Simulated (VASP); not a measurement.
# Sc (I4/mmm) in VASP: single point with r2SCAN

Aim: the single point of Sc with r2SCAN.

All numbers are computed with VASP 6.6.1; they aren't measurements. Logs are shortened: lines on timing, memory, paths and dates and some standing lists are left out, and cuts for length are marked.

**1. The cell of the first run**

The typed cell holds 1 atom: a = 3.286 Å, b = 3.286 Å, c = 3.286 Å, α = 119.97°, β = 119.97°, γ = 90.05°.

This isn't the form of Sc at room conditions, which is hcp.

**2. Single point, r2SCAN**

Contents of POSCAR:

```
Sc
1.0
   -1.6438156359      1.6438156359      2.3228287091
    1.6438156359     -1.6438156359      2.3228287091
    1.6438156359      1.6438156359     -2.3228287091
Sc
1
Direct
    0.0000000000      0.0000000000      0.0000000000
```

Contents of INCAR.step1:

```
ALGO = Normal
EDIFF = 1E-4
ENCUT = 520
GGA = PE
ISMEAR = 0
LASPH = True
LCHARG = False
LREAL = False
LWAVE = True
NBANDS = 12
NELM = 100
PREC = Accurate
SIGMA = 0.1
```

Contents of INCAR.step2:

```
ALGO = Normal
EDIFF = 1E-7
ENCUT = 520
ISIF = 2
ISMEAR = 0
ISTART = 1
LASPH = True
LCHARG = False
LMIXTAU = True
LREAL = False
LWAVE = False
METAGGA = R2SCAN
NBANDS = 12
NELM = 100
PREC = Accurate
SIGMA = 0.1
```

Contents of KPOINTS:

```
k-points
0
Gamma
  24 24 24
```

Potentials or basis: VASP PAW PBE potentials, release 64 (Sc_sv).

Started as:

```console
$ cat potpaw_PBE.64/Sc_sv/POTCAR > POTCAR
$ cp INCAR.step1 INCAR
$ mpirun -np 1 vasp_std > vasp.out
$ cp INCAR.step2 INCAR
$ mpirun -np 1 vasp_std > vasp.out
```

OUTCAR:

```text
EDIFF = 1E-7
   ENCUT = 520
   ISIF = 2
   ISMEAR = 0
   ISTART = 1
   LASPH = True
   LREAL = False
   METAGGA = R2SCAN
   NELM = 100
   PREC = Accurate

 ion  position               nearest neighbor table
   1  0.000  0.000  0.000-

  LATTYP: Found a body centered tetragonal cell.
 ALAT       =     3.2876312718
 C/A-ratio  =     1.4130713070

  Lattice vectors:

 A1 = (  -1.6438156359,   1.6438156359,   2.3228287091)
 A2 = (   1.6438156359,  -1.6438156359,   2.3228287091)
 A3 = (   1.6438156359,   1.6438156359,  -2.3228287091)

Analysis of symmetry for initial positions (statically):
=====================================================================
 Subroutine PRICEL returns:
 Original cell was already a primitive cell.

 Routine SETGRP: Setting up the symmetry group for a
 body centered tetragonal supercell.

 Subroutine GETGRP returns: Found 16 space group operations
 (whereof 16 operations were pure point group operations)
 out of a pool of 16 trial point group operations.

The static configuration has the point symmetry D_4h.

Analysis of symmetry for dynamics (positions and initial velocities):
=====================================================================
 Subroutine PRICEL returns:
 Original cell was already a primitive cell.

 Routine SETGRP: Setting up the symmetry group for a
 body centered tetragonal supercell.

 Subroutine GETGRP returns: Found 16 space group operations
 (whereof 16 operations were pure point group operations)
 out of a pool of 16 trial point group operations.

The dynamic configuration has the point symmetry D_4h.

 Subroutine INISYM returns: Found 16 space group operations
 (whereof 16 operations are pure point group operations),
 and found     1 'primitive' translations

----------------------------------------------------------------------------------------

                                     Primitive cell

  volume of cell :      25.1063

  direct lattice vectors                    reciprocal lattice vectors
    -1.643815636  1.643815636  2.322828709     0.000000000  0.304170364  0.215254787
     1.643815636 -1.643815636  2.322828709     0.304170364  0.000000000  0.215254787
     1.643815636  1.643815636 -2.322828709     0.304170364  0.304170364  0.000000000

  length of vectors
     3.286303836  3.286303836  3.286303836     0.372631499  0.372631499  0.430161854

[... 77 lines left out ...]
   NELM   =    100;   NELMIN=  2; NELMDL=  0     # of ELM steps
   EDIFF  = 0.1E-06   stopping-criterion for ELM
   LREAL  =      F    real-space projection
   EDIFFG = 0.1E-05   stopping-criterion for IOM
   NSW    =      0    number of steps for IOM
   IBRION =     -1    ionic relax: 0-MD 1-quasi-New 2-CG
   NFREE  =      0    steps in history (QN), initial steepest desc. (CG)
   ISIF   =      2    stress and relaxation
   ISYM   =      2    0-nonsym 1-usesym 2-fastsym
   POTIM  = 0.5000    time-step for ionic-motion
   TEBEG  =    0.0;   TEEND  =   0.0 temperature during run
   PSTRESS=    0.0 pullay stress
   NELECT =      11.0000    total number of electrons
   NUPDOWN=      -1.0000    fix difference up-down
   EMIN   =  10.00;   EMAX   =-10.00  energy-range for DOS
   EFERMI =   0.00;   METHOD = LEGACY
   ISMEAR =     0;   SIGMA  =   0.10  broadening in eV -4-tet -1-fermi 0-gaus
   EFERMI_NEDOS =   21; number of points for ismear=-14 and -15
   IALGO  =     38    algorithm
   IMIX   =      4    mixing-type and parameters
     AMIX     =   0.40;   BMIX     =  1.00
     AMIX_MAG =   1.60;   BMIX_MAG =  1.00
  volume/ion in A,a.u.               =      25.11       169.43
  Fermi-wavevector in a.u.,A,eV,Ry     =   1.243401  2.349687 21.035238  1.546046
  Thomas-Fermi vector in A             =   2.377714
   LORBIT       =      0    0 simple, 1 ext, 2 COOP (PROOUT), +10 PAW based schemes
   METAGGA = R2SCAN    functional components
   LHFCALC =     F    Hartree Fock is set to
   AEXX    =    0.0000 exact exchange contribution
   IVDW    =     0    specifies the selected vdW correction
   LEPSILON=     F    determine dielectric tensor
   LRPA    =     F    only Hartree local field effects (RPA)
 non-spin polarized calculation
 Gauss-broadening in eV      SIGMA  =   0.10
  energy-cutoff  :      520.00
  volume of cell :       25.11
 maximum number of plane-waves:       692
   NGX = 13   NGY = 13   NGZ = 13

 number of electron      11.0000003 magnetization

 Free energy of the ion-electron system (eV)
  ---------------------------------------------------
  ext. energy  EPLUGINS =         0.00000000
  ---------------------------------------------------
  free energy    TOTEN  =       -11.30236371 eV

  energy without entropy =      -11.29238871  energy(sigma->0) =      -11.29737621

 E-fermi :   3.6641     XC(G=0): -10.5351

 val. band max:        3.6578156563   @ k =  -0.0833   0.4583   0.0417
 cond. band min:       3.6657427963   @ k =   0.2917   0.2500   0.0833
 fundamental gap:      0.0079271400
 Fermi energy:         3.6641233920

 k-point     1 :       0.0000    0.0000    0.0000
  band No.  band energies     occupation
      1     -47.9429      2.00000
      2     -25.3853      2.00000
      3     -25.3852      2.00000
      4     -25.3852      2.00000
      5      -1.8665      2.00000
      6       5.4365      0.00000
      7       5.4365      0.00000
      8       5.4412      0.00000
      9       6.8617      0.00000
     10       6.8672      0.00000
     11      16.5592      0.00000
     12      20.1789      0.00000
[... 331 lines left out ...]
 k-point    24 :       0.4583    0.0417    0.0000
  band No.  band energies     occupation
      1     -47.8856      2.00000
      2     -25.7671      2.00000
      3     -25.4406      2.00000
      4     -25.4354      2.00000
      5       1.8484      2.00000
      6       3.6786      0.83751
      7       5.2973      0.00000
      8       5.3585      0.00000
      9       7.6910      0.00000
     10       7.7925      0.00000
     11      10.7304      0.00000
     12      15.9788      0.00000

 [... further k-points ...]
[... 5 lines left out ...]
  --------------------------------------------------------------------------------------
  -------------------------------------------------------------------------------------
  Total        0.0286424      0.0286424      0.0307544      0.0000000      0.0000000      0.0000000
  in kB        1.8278305      1.8278305      1.9626101      0.0000000      0.0000000      0.0000000
  external PRESSURE =       1.8727571 kB  Pullay stress =       0.0000000 kB

 VOLUME and BASIS-vectors are now :
 -----------------------------------------------------------------------------
  energy-cutoff  :      520.00
  volume of cell :       25.11
      direct lattice vectors                 reciprocal lattice vectors
    -1.643815636  1.643815636  2.322828709     0.000000000  0.304170364  0.215254787
     1.643815636 -1.643815636  2.322828709     0.304170364  0.000000000  0.215254787
     1.643815636  1.643815636 -2.322828709     0.304170364  0.304170364  0.000000000

 POSITION                                       TOTAL-FORCE (eV/Angst)
 -----------------------------------------------------------------------------------
      0.00000      0.00000      0.00000         0.000000     -0.000000      0.000000
 -----------------------------------------------------------------------------------
    total drift:                               -0.000000      0.000000      0.000000

  FREE ENERGIE OF THE ION-ELECTRON SYSTEM (eV)
  ---------------------------------------------------
  free  energy   TOTEN  =       -11.3023637128 eV

  energy  without entropy=      -11.2923887086  energy(sigma->0) =      -11.29737621
```

OUTCAR.step1:

```text
EDIFF = 1E-4
   ENCUT = 520
   GGA = PE
   ISMEAR = 0
   LASPH = True
   LREAL = False
[... 575 lines left out ...]

 POSITION                                       TOTAL-FORCE (eV/Angst)
 -----------------------------------------------------------------------------------
      0.00000      0.00000      0.00000         0.000000      0.000000      0.000000
 -----------------------------------------------------------------------------------
    total drift:                                0.000000     -0.000000      0.000000

  FREE ENERGIE OF THE ION-ELECTRON SYSTEM (eV)
  ---------------------------------------------------
  free  energy   TOTEN  =        -6.2049272665 eV

  energy  without entropy=       -6.1946721501  energy(sigma->0) =       -6.19979971
```

OSZICAR.step1:

```text
N       E                     dE             d eps       ncg     rms          rms(c)
DAV:   1     0.743158115616E+02    0.74316E+02   -0.50859E+03 25560   0.891E+02
DAV:   2    -0.542949998320E+01   -0.79745E+02   -0.78228E+02 25544   0.284E+02
DAV:   3    -0.689059500363E+01   -0.14611E+01   -0.14278E+01 33972   0.501E+01
DAV:   4    -0.691550777320E+01   -0.24913E-01   -0.24877E-01 31872   0.526E+00
DAV:   5    -0.691590164254E+01   -0.39387E-03   -0.39386E-03 33968   0.634E-01    0.524E+00
DAV:   6    -0.628834728649E+01    0.62755E+00   -0.94812E-01 38736   0.138E+01    0.154E+00
DAV:   7    -0.620994875688E+01    0.78399E-01   -0.18909E-01 40740   0.591E+00    0.615E-01
DAV:   8    -0.620614391396E+01    0.38048E-02   -0.20716E-02 34912   0.209E+00    0.218E-01
DAV:   9    -0.620494939648E+01    0.11945E-02   -0.41513E-03 38256   0.903E-01    0.383E-02
DAV:  10    -0.620492726652E+01    0.22130E-04   -0.15807E-04 30776   0.161E-01
   1 F= -.62049273E+01 E0= -.61997997E+01  d E =-.102551E-01
```

Run time: 13 min. Hardware: 1 thread of AMD EPYC 9R45 (Zen 5), shared host; peak memory 0.37 GiB.

What came out:

| Quantity | Value |
| --- | --- |
| Free energy | -11.3024 eV |
| Pressure | 0.2 GPa |
| Band gap on the k mesh | zero (an odd number of electrons rules out a gap without spin polarisation) |

Caveat: the PAW data sets were made with another functional, which shifts forces and pressure a little.
